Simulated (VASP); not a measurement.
# GaSi2 (P6_3mc) in VASP: notebook

Runs on GaSi2. Level: PBE. Tasks: single point, relaxation of cell and atoms.

Everything below comes from runs of VASP 6.6.1. Logs are shortened: lines on timing, memory, paths and dates and some standing lists are left out, and cuts for length are marked.

## (1) The cell of the first run

It takes space group P6_3mc (No. 186, hexagonal). The conventional cell has a = 3.659 Å, b = 3.659 Å, c = 9.586 Å, α = 90.00°, β = 90.00°, γ = 120.00°. Ga (site symmetry 3m) has 10 Si at 2.78 to 3.62 Å and 6 Ga at 3.66 Å within 3.7 Å. Si (site symmetry 3m) has 3 Si at 2.40 Å and 4 Ga at 2.78 to 2.98 Å within 3.2 Å. Si (site symmetry 3m) has 3 Si at 2.40 Å and 3 Ga at 2.81 Å within 3.2 Å.

## (2) Single point, PBE

The input, INCAR:

```
  ALGO = Normal
  EDIFF = 1E-6
  ENCUT = 500
  GGA = PE
  GGA_COMPAT = False
  ISIF = 2
  ISMEAR = 0
  LASPH = True
  LCHARG = False
  LREAL = False
  LWAVE = False
  NBANDS = 30
  NELM = 120
  PREC = Accurate
  SIGMA = 0.1
```

The input, KPOINTS:

```
k-points
0
Gamma
  6 6 2
```

The input, POSCAR:

```
GaSi2
1.0
    3.6586037946      0.0000000000      0.0000000000
   -1.8293018973      3.1684438285      0.0000000000
    0.0000000000      0.0000000000      9.5858639533
Ga Si
2 4
Direct
    0.3333333333      0.6666666667      0.3764482061
    0.6666666667      0.3333333333      0.8764482061
    0.3333333333      0.6666666667      0.0653541444
    0.6666666667      0.3333333333      0.5653541444
    0.0000000000      0.0000000000      0.1831976495
    0.0000000000      0.0000000000      0.6831976495
```

Potentials or basis: VASP PAW PBE potentials, release 64 (Ga_d, Si).

Command:

```sh
> cat potpaw_PBE.64/Ga_d/POTCAR potpaw_PBE.64/Si/POTCAR > POTCAR
> mpirun -np 1 vasp_std > vasp.out
```

OUTCAR:

```text
EDIFF = 1E-6
   ENCUT = 500
   GGA = PE
   ISIF = 2
   ISMEAR = 0
   LASPH = True
   LREAL = False
   NELM = 120
   PREC = Accurate

 ion  position               nearest neighbor table
   1  0.333  0.667  0.376-   4 2.78   4 2.78   4 2.78   5 2.81   5 2.81   5 2.81   3 2.98
   2  0.667  0.333  0.876-   3 2.78   3 2.78   3 2.78   6 2.81   6 2.81   6 2.81   4 2.98
   3  0.333  0.667  0.065-   5 2.40   5 2.40   5 2.40   2 2.78   2 2.78   2 2.78   1 2.98
   4  0.667  0.333  0.565-   6 2.40   6 2.40   6 2.40   1 2.78   1 2.78   1 2.78   2 2.98
   5  0.000  0.000  0.183-   3 2.40   3 2.40   3 2.40   1 2.81   1 2.81   1 2.81
   6  0.000  0.000  0.683-   4 2.40   4 2.40   4 2.40   2 2.81   2 2.81   2 2.81

  LATTYP: Found a hexagonal cell.
 ALAT       =     3.6586037946
 C/A-ratio  =     2.6200880148

  Lattice vectors:

 A1 = (   3.6586037946,   0.0000000000,   0.0000000000)
 A2 = (  -1.8293018973,   3.1684438285,   0.0000000000)
 A3 = (   0.0000000000,   0.0000000000,   9.5858639533)

Analysis of symmetry for initial positions (statically):
=====================================================================
 Subroutine PRICEL returns:
 Original cell was already a primitive cell.

 Routine SETGRP: Setting up the symmetry group for a
 hexagonal supercell.

 Subroutine GETGRP returns: Found 12 space group operations
 (whereof  6 operations were pure point group operations)
 out of a pool of 24 trial point group operations.

The static configuration has the point symmetry C_3v.
 The point group associated with its full space group is C_6v.

Analysis of symmetry for dynamics (positions and initial velocities):
=====================================================================
 Subroutine PRICEL returns:
 Original cell was already a primitive cell.

 Routine SETGRP: Setting up the symmetry group for a
 hexagonal supercell.

 Subroutine GETGRP returns: Found 12 space group operations
 (whereof  6 operations were pure point group operations)
 out of a pool of 24 trial point group operations.

The dynamic configuration has the point symmetry C_3v.
 The point group associated with its full space group is C_6v.

 Subroutine INISYM returns: Found 12 space group operations
 (whereof  6 operations are pure point group operations),
 and found     1 'primitive' translations

----------------------------------------------------------------------------------------

                                     Primitive cell

  volume of cell :     111.1201

  direct lattice vectors                    reciprocal lattice vectors
     3.658603795  0.000000000  0.000000000     0.273328312  0.157806175  0.000000000
    -1.829301897  3.168443829  0.000000000     0.000000000  0.315612349  0.000000000
     0.000000000  0.000000000  9.585863953     0.000000000  0.000000000  0.104320279

  length of vectors
     3.658603795  3.658603795  9.585863953     0.315612349  0.315612349  0.104320279

  position of ions in fractional coordinates (direct lattice)
     0.333333333  0.666666667  0.376448206
     0.666666667  0.333333333  0.876448206
     0.333333333  0.666666667  0.065354144
     0.666666667  0.333333333  0.565354144
     0.000000000  0.000000000  0.183197650
     0.000000000  0.000000000  0.683197650

  ion indices of the primitive-cell ions
   primitive index   ion index
                 1           1
                 2           2
                 3           3
                 4           4
                 5           5
                 6           6

----------------------------------------------------------------------------------------

 KPOINTS: k-points

Automatic generation of k-mesh.
 Grid dimensions read from file:
 generate k-points for:    6    6    2

 Generating k-lattice:

  Cartesian coordinates                     Fractional coordinates (reciprocal lattice)
     0.045554719  0.026301029  0.000000000     0.166666667  0.000000000  0.000000000
     0.000000000  0.052602058  0.000000000     0.000000000  0.166666667  0.000000000
     0.000000000  0.000000000  0.052160139     0.000000000  0.000000000  0.500000000

  Length of vectors
     0.052602058  0.052602058  0.052160139

  Shift w.r.t. Gamma in fractional coordinates (k-lattice)
     0.000000000  0.000000000  0.000000000

 Subroutine IBZKPT returns following result:
 ===========================================

 Found     14 irreducible k-points:

 Following reciprocal coordinates:
            Coordinates               Weight
  0.000000  0.000000  0.000000      1.000000
  0.166667  0.000000  0.000000      6.000000
  0.333333  0.000000  0.000000      6.000000
  0.500000  0.000000  0.000000      3.000000
  0.166667  0.166667  0.000000      6.000000
  0.333333  0.166667  0.000000     12.000000
  0.333333  0.333333  0.000000      2.000000
  0.000000  0.000000  0.500000      1.000000
  0.166667  0.000000  0.500000      6.000000
  0.333333  0.000000  0.500000      6.000000
  0.500000  0.000000  0.500000      3.000000
[... 63 lines left out ...]
  ---------------------------------------------------
  ext. energy  EPLUGINS =         0.00000000
  ---------------------------------------------------
  free energy    TOTEN  =       -26.06726254 eV

  energy without entropy =      -26.06095855  energy(sigma->0) =      -26.06411055

 E-fermi :   6.2658     XC(G=0): -10.3249

 val. band max:        6.1465816287   @ k =   0.3333   0.0000   0.0000
 cond. band min:       6.3483443020   @ k =   0.0000   0.0000   0.0000
 fundamental gap:      0.2017626733
 Fermi energy:         6.2658158419

 k-point     1 :       0.0000    0.0000    0.0000
  band No.  band energies     occupation
      1      -8.4055      2.00000
      2      -8.3907      2.00000
      3      -8.3870      2.00000
      4      -8.3870      2.00000
      5      -8.3863      2.00000
      6      -8.3863      2.00000
[... 22 lines left out ...]
     29      11.5412      0.00000
     30      11.5669      0.00000

 k-point     2 :       0.1667    0.0000    0.0000
  band No.  band energies     occupation
      1      -8.4006      2.00000
      2      -8.3977      2.00000
      3      -8.3963      2.00000
      4      -8.3841      2.00000
      5      -8.3836      2.00000
      6      -8.3823      2.00000
[... 22 lines left out ...]
     29      11.3281      0.00000
     30      12.0669      0.00000

 k-point     3 :       0.3333    0.0000    0.0000
  band No.  band energies     occupation
      1      -8.4249      2.00000
      2      -8.4196      2.00000
      3      -8.3876      2.00000
      4      -8.3837      2.00000
      5      -8.3824      2.00000
      6      -8.3814      2.00000
[... 22 lines left out ...]
     29      11.4890      0.00000
     30      11.5494      0.00000

 k-point     4 :       0.5000    0.0000    0.0000
  band No.  band energies     occupation
      1      -8.4364      2.00000
      2      -8.4309      2.00000
      3      -8.3883      2.00000
      4      -8.3859      2.00000
      5      -8.3852      2.00000
      6      -8.3824      2.00000
[... 22 lines left out ...]
     29      11.3723      0.00000
     30      11.8934      0.00000

 k-point     5 :       0.1667    0.1667    0.0000
  band No.  band energies     occupation
      1      -8.4146      2.00000
      2      -8.4093      2.00000
      3      -8.3878      2.00000
      4      -8.3875      2.00000
      5      -8.3832      2.00000
      6      -8.3764      2.00000
[... 22 lines left out ...]
     29      11.0315      0.00000
     30      11.1061      0.00000
[... 196 lines left out ...]
     29      11.6133      0.00000
     30      11.6133      0.00000

 k-point    12 :       0.1667    0.1667    0.5000
  band No.  band energies     occupation
      1      -8.4127      2.00000
      2      -8.4127      2.00000
      3      -8.3869      2.00000
      4      -8.3869      2.00000
      5      -8.3799      2.00000
      6      -8.3799      2.00000
[... 22 lines left out ...]
     29      12.3152      0.00000
     30      12.3185      0.00000

 k-point    13 :       0.3333    0.1667    0.5000
  band No.  band energies     occupation
      1      -8.4244      2.00000
      2      -8.4244      2.00000
      3      -8.3916      2.00000
      4      -8.3916      2.00000
      5      -8.3776      2.00000
      6      -8.3776      2.00000
[... 22 lines left out ...]
     29      11.9173      0.00000
     30      11.9173      0.00000

 k-point    14 :       0.3333    0.3333    0.5000
  band No.  band energies     occupation
      1      -8.4106      2.00000
      2      -8.4106      2.00000
      3      -8.4098      2.00000
      4      -8.4098      2.00000
      5      -8.3669      2.00000
      6      -8.3669      2.00000
[... 22 lines left out ...]
     29      13.5772      0.00000
     30      13.5784      0.00000

------------------------ aborting loop because EDIFF is reached ----------------------------------------

  FORCE on cell =-STRESS in cart. coord.  units (eV):
  Direction    XX          YY          ZZ          XY          YZ          ZX
  --------------------------------------------------------------------------------------
  -------------------------------------------------------------------------------------
  Total        0.1694408      0.1694408      0.0088746      0.0000000      0.0000000      0.0000000
  in kB        2.4430699      2.4430699      0.1279580      0.0000000      0.0000000      0.0000000
  external PRESSURE =       1.6713659 kB  Pullay stress =       0.0000000 kB

 VOLUME and BASIS-vectors are now :
 -----------------------------------------------------------------------------
  energy-cutoff  :      500.00
  volume of cell :      111.12
      direct lattice vectors                 reciprocal lattice vectors
     3.658603795  0.000000000  0.000000000     0.273328312  0.157806175  0.000000000
    -1.829301897  3.168443829  0.000000000     0.000000000  0.315612349  0.000000000
     0.000000000  0.000000000  9.585863953     0.000000000  0.000000000  0.104320279

 POSITION                                       TOTAL-FORCE (eV/Angst)
 -----------------------------------------------------------------------------------
     -0.00000      2.11230      3.60858        -0.000000      0.000000     -0.016831
      1.82930      1.05615      8.40151         0.000000     -0.000000     -0.016831
     -0.00000      2.11230      0.62648         0.000000     -0.000000      0.028536
      1.82930      1.05615      5.41941         0.000000     -0.000000      0.028536
      0.00000      0.00000      1.75611         0.000000     -0.000000     -0.011704
      0.00000      0.00000      6.54904         0.000000     -0.000000     -0.011704
 -----------------------------------------------------------------------------------
    total drift:                               -0.000000     -0.000000     -0.000617

  FREE ENERGIE OF THE ION-ELECTRON SYSTEM (eV)
  ---------------------------------------------------
  free  energy   TOTEN  =       -26.0672625365 eV

  energy  without entropy=      -26.0609585542  energy(sigma->0) =      -26.06411055
```

Wall time 53 s (1 thread of Intel Xeon 8481C, shared host); peak memory 0.22 GiB.

Results:

```
Free energy            : -26.0673 eV
Pressure               : 0.2 GPa
Largest force          : 0.029 eV/Å
Band gap on the k mesh : zero (bands 21 and 22 overlap by 5.41 eV)
```

Forces in eV/Å, atoms in the order of the input:
```
Ga   0.000  0.000 -0.017
Ga   0.000  0.000 -0.017
Si   0.000  0.000  0.029
Si   0.000  0.000  0.029
Si   0.000  0.000 -0.012
Si   0.000  0.000 -0.012
```

Stress tensor (GPa, compression positive):
```
0.24 0.00 0.00
0.00 0.24 0.00
0.00 0.00 0.01
```

Levels at points of the mesh, in eV from the Fermi level:
```tsv
k point	band 19	band 20	band 21	band 22	band 23	band 24
(0.00, 0.00, 0.00)	0.12	0.95	2.27	2.96	3.00	3.00
(0.50, 0.00, 0.00)	-1.99	-1.84	-1.55	-1.34	1.30	1.44
(0.00, 0.00, 0.50)	0.10	0.10	2.96	2.96	2.96	2.96
(0.50, 0.00, 0.50)	-1.89	-1.89	0.18	0.18	1.35	1.35
```

## (3) Single point, PBE

This run uses another cell than the first one, of 18.48 Å³/atom.

The input, INCAR:

```
PREC = Accurate
ENCUT = 500
EDIFF = 1E-6
ISMEAR = 0
SIGMA = 0.1
LREAL = F
LASPH = T
NELM = 120
ALGO = Normal
ISIF = 2
LWAVE = F
LCHARG = F
GGA = PE
NBANDS = 30
GGA_COMPAT = F
```

The input, KPOINTS:

```
regular mesh
0
Gamma
  12 12 4
```

The input, POSCAR:

```
GaSi2
1.0
    3.7158385737      0.0000000000      0.0000000000
   -1.8579192868      3.2180106012      0.0000000000
    0.0000000000      0.0000000000      9.2708265289
Ga Si
2 4
Direct
    0.3333333333      0.6666666667      0.3738418570
    0.6666666667      0.3333333333      0.8738418570
    0.3333333333      0.6666666667      0.0670539124
    0.6666666667      0.3333333333      0.5670539124
    0.0000000000      0.0000000000      0.1841042305
    0.0000000000      0.0000000000      0.6841042305
```

Potentials or basis: VASP PAW PBE potentials, release 64 (Ga_d, Si).

Command:

```sh
> cat potpaw_PBE.64/Ga_d/POTCAR potpaw_PBE.64/Si/POTCAR > POTCAR
> mpirun -np 1 vasp_std > vasp.out
```

Wall time 3.2 min (1 thread of Intel Xeon 8481C, shared host); peak memory 0.3 GiB.

The run converged. Its results:

```yaml
Free_energy: -26.1443 eV
Pressure: 0.0 GPa
Largest_force: 0.012 eV/Å
Band_gap_on_the_k_mesh: zero (bands 21 and 22 overlap by 4.83 eV)
```

Forces in eV/Å, atoms in the order of the input:
```
Ga   0.000  0.000  0.001
Ga   0.000  0.000  0.001
Si   0.000  0.000  0.011
Si   0.000  0.000  0.011
Si   0.000  0.000 -0.012
Si   0.000  0.000 -0.012
```

Levels at points of the mesh, in eV from the Fermi level:
```
           k point  band 17  band 18  band 19  band 20  band 21  band 22  band 23  band 24  band 25  band 26
(0.00, 0.00, 0.00)    -0.30    -0.27    -0.27     1.48     2.04     2.28     2.67     2.67     2.73     2.73
(0.50, 0.00, 0.00)    -2.47    -2.10    -1.92    -1.79    -1.72    -1.28     1.14     1.15     1.53     2.47
(0.00, 0.00, 0.50)    -0.28    -0.28    -0.28    -0.28     2.36     2.36     2.62     2.62     2.62     2.62
(0.50, 0.00, 0.50)    -3.79    -3.79    -2.19    -2.19     0.10     0.10     1.50     1.50     2.31     2.31
```

## (4) Relaxation of cell and atoms, PBE

This run uses another cell than the first one, of 16.75 Å³/atom.

The input, INCAR:

```
ALGO = Normal
EDIFF = 1E-7
EDIFFG = -0.04
ENCUT = 500
GGA = PE
GGA_COMPAT = F
IBRION = 2
ISIF = 3
ISMEAR = 0
LASPH = T
LCHARG = F
LREAL = F
LWAVE = F
NELM = 120
NELMIN = 4
NSW = 90
PREC = Accurate
SIGMA = 0.1
```

The input, KPOINTS:

```
k-points
0
Gamma
  6 6 2
```

The input, POSCAR:

```
GaSi2
1.0
    3.3265587620      0.0000000000      0.0000000000
   -1.6632793810      2.8808843951      0.0000000000
    0.0000000000      0.0000000000     10.4855483595
Ga Si
2 4
Direct
    0.3333333333      0.6666666667      0.3750000000
    0.6666666667      0.3333333333      0.8750000000
    0.3333333333      0.6666666667      0.0000000000
    0.6666666667      0.3333333333      0.5000000000
    0.0000000000      0.0000000000      0.2500000000
    0.0000000000      0.0000000000      0.7500000000
```

Command:

```sh
> cat potpaw_PBE.64/Ga_d/POTCAR potpaw_PBE.64/Si/POTCAR > POTCAR
> mpirun -np 1 vasp_std > vasp.out
```

It took 11 min on 1 thread of Intel Xeon 8481C, shared host; peak memory 0.22 GiB.

Results (log left out):

```
Free energy                           : -26.0612 eV
Relaxed volume                        : 18.54 Å³/atom
Relaxed cell                          : a = 3.666 Å, b = 3.666 Å, c = 9.557 Å, α = 90.00°, β = 90.00°, γ = 120.00°
Space group after relaxing (to 0.1 Å) : P6_3mc (No. 186)
Energy gained by relaxing             : 753.5 meV/atom
Ionic steps                           : 25
Pressure after relaxing               : 0.0 GPa
Largest force after relaxing          : 0.039 eV/Å
Band gap on the k mesh                : zero (bands 21 and 22 overlap by 5.37 eV)
```

Forces on the atoms (eV/Å):
```
Ga   0.000  0.000 -0.033
Ga   0.000  0.000 -0.033
Si   0.000  0.000  0.039
Si   0.000  0.000  0.039
Si   0.000  0.000 -0.006
Si   0.000  0.000 -0.006
```

Stress tensor (GPa, compression positive):
```
-0.14  0.00  0.00
 0.00 -0.14  0.00
 0.00  0.00  0.34
```

Step by step:
```
step  energy change (eV)  largest force (eV/Å)  pressure (GPa)  volume (Å³)
   1              0.0000                2.6784           20.85       100.49
   2             -1.3111                0.1141           -7.36       135.56
   3             -1.6215                0.4703           -1.84       122.29
   4             -1.8984                0.7538           -2.18       120.41
   5             -2.7219                1.0146           -1.71       113.60
   6             -2.4309                1.9900           13.06        94.50
   7             -2.8649                1.2220            0.37       109.08
   8             -3.2852                1.1267            3.04       102.29
   9             -3.4054                0.8070            1.77       104.11
  10             -3.4055                0.8132            1.79       104.08
  11             -3.6628                0.6106           -0.77       106.84
  12             -3.8320                0.4701           -2.90       110.19
  13             -3.9568                0.4373           -4.64       116.83
  14             -4.1909                0.4752            0.32       110.28
  15             -4.1998                0.5388            1.66       108.98
  16             -4.3408                0.7317            4.12       107.84
  17             -4.3417                0.7719            4.44       107.69
  18             -4.4774                0.4392            0.52       113.48
  19             -4.4789                0.3649           -0.09       114.57
  20             -4.4794                0.3926            0.11       114.17
  21             -4.4964                0.2869           -0.24       113.96
  22             -4.5074                0.0999           -0.94       113.49
  23             -4.5170                0.0604           -0.07       111.45
  24             -4.5173                0.0519            0.15       111.02
  25             -4.5209                0.0386            0.02       111.26
```

Final structure:
```
Ga Si
1.0
     3.66636    0.00000    0.00000
    -1.83318    3.17516    0.00000
     0.00000    0.00000    9.55698
Ga Si
2 4
Direct
  0.33333 0.66667 0.37679
  0.66667 0.33333 0.87679
  0.33333 0.66667 0.06520
  0.66667 0.33333 0.56520
  0.00000 0.00000 0.18301
  0.00000 0.00000 0.68301
```

Levels at points of the mesh, in eV from the Fermi level:
```tsv
k point	band 18	band 19	band 20	band 21	band 22	band 23	band 24	band 25
(0.00, 0.00, 0.00)	0.11	0.11	1.03	2.28	2.92	2.98	2.98	3.00
(0.50, 0.00, 0.00)	-2.15	-1.96	-1.80	-1.55	-1.29	1.30	1.43	1.68
(0.00, 0.00, 0.50)	0.09	0.09	0.09	2.93	2.93	2.93	2.96	2.96
(0.50, 0.00, 0.50)	-3.77	-1.89	-1.89	0.19	0.19	1.39	1.39	2.50
```

Caveat: the k points lie up to 0.33 Å⁻¹ apart in the final cell, too coarse for converged energies and pressures of a metal.

## (5) Summary

```csv
task,cell,k mesh,gap on the mesh (eV),pressure (GPa),largest force (eV/Å)
single point,"a = 3.659, b = 3.659, c = 9.586 Å, angles 90.0, 90.0, 120.0°, 6 atoms, atomic positions A",6 × 6 × 2,none,0.2,0.03
single point,"a = 3.716, b = 3.716, c = 9.271 Å, angles 90.0, 90.0, 120.0°, 6 atoms, atomic positions B",12 × 12 × 4,none,0.0,0.01
relaxation of cell and atoms,"relaxed from a = 3.327, b = 3.327, c = 10.486 Å, angles 90.0, 90.0, 120.0°, 6 atoms, atomic positions C",6 × 6 × 2,none,0.0,0.04
```

Alike in all rows: level PBE; potentials or basis VASP PAW PBE potentials, release 64 (Ga_d, Si); no spin polarisation; cutoff (eV) 500; smearing gaussian 0.1 eV.

Caveats: some runs use coarse meshes.

Total energies depend on the potentials used, so only differences within one code and one set of settings carry meaning.

The gap in the log of VASP goes by the Fermi energy; the results here count the filled bands.